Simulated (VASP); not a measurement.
Input of a VASP 6.6.1 run:

File POSCAR:

```
RaBr2
1.0
    5.1349001528      0.0000000000      0.0000000000
   -2.5674500764      4.4469539782      0.0000000000
    0.0000000000      0.0000000000      7.7869363137
Ra Br
1 2
Direct
    0.0000000000      0.0000000000      0.0000000000
    0.3333333333      0.6666666667      0.1959254847
    0.6666666667      0.3333333333      0.8040745153
```

INCAR.step1

```
PREC = Accurate ; ENCUT = 520
ISMEAR = 0 ; SIGMA = 0.05
LREAL = False ; LASPH = True
NELM = 100 ; NBANDS = 19
GGA = PE ; ALGO = Normal
EDIFF = 1E-4 ; LWAVE = True
LCHARG = False
```

The input INCAR.step2:

```
PREC = Accurate ; ENCUT = 520
EDIFF = 1E-6 ; ISMEAR = 0
SIGMA = 0.05 ; LREAL = False
LASPH = True ; NELM = 100
ALGO = Normal ; ISIF = 2
LWAVE = False ; LCHARG = False
METAGGA = R2SCAN ; LMIXTAU = True
NBANDS = 19 ; ISTART = 1
```

The input KPOINTS:

```
Automatic mesh
0
Gamma
  6 6 4
```

Potentials or basis: VASP PAW PBE potentials, release 64 (Ra_sv, Br).

Run with:

```sh
$ cat potpaw_PBE.64/Ra_sv/POTCAR potpaw_PBE.64/Br/POTCAR > POTCAR
$ cp INCAR.step1 INCAR
$ mpirun -np 1 vasp_std > vasp.out
$ cp INCAR.step2 INCAR
$ mpirun -np 1 vasp_std > vasp.out
```

Problem. Predict the largest force.

Solution. 0.004 eV/Å.

Problem. What does it give for the pressure?

Solution. -0.1 GPa.

Forces in eV/Å, atoms in the order of the input:
```
Ra   0.000  0.000  0.000
Br   0.000  0.000 -0.004
Br   0.000  0.000  0.004
```

Caveat: the PAW data sets were made with another functional, which shifts forces and pressure a little.

Timing: the r2SCAN single point behind this (3 atoms in its input) needed 3.4 min (wall time) on one MPI rank of Intel Xeon Platinum 8488C (Sapphire Rapids). The host was shared with other jobs, which can slow a run.
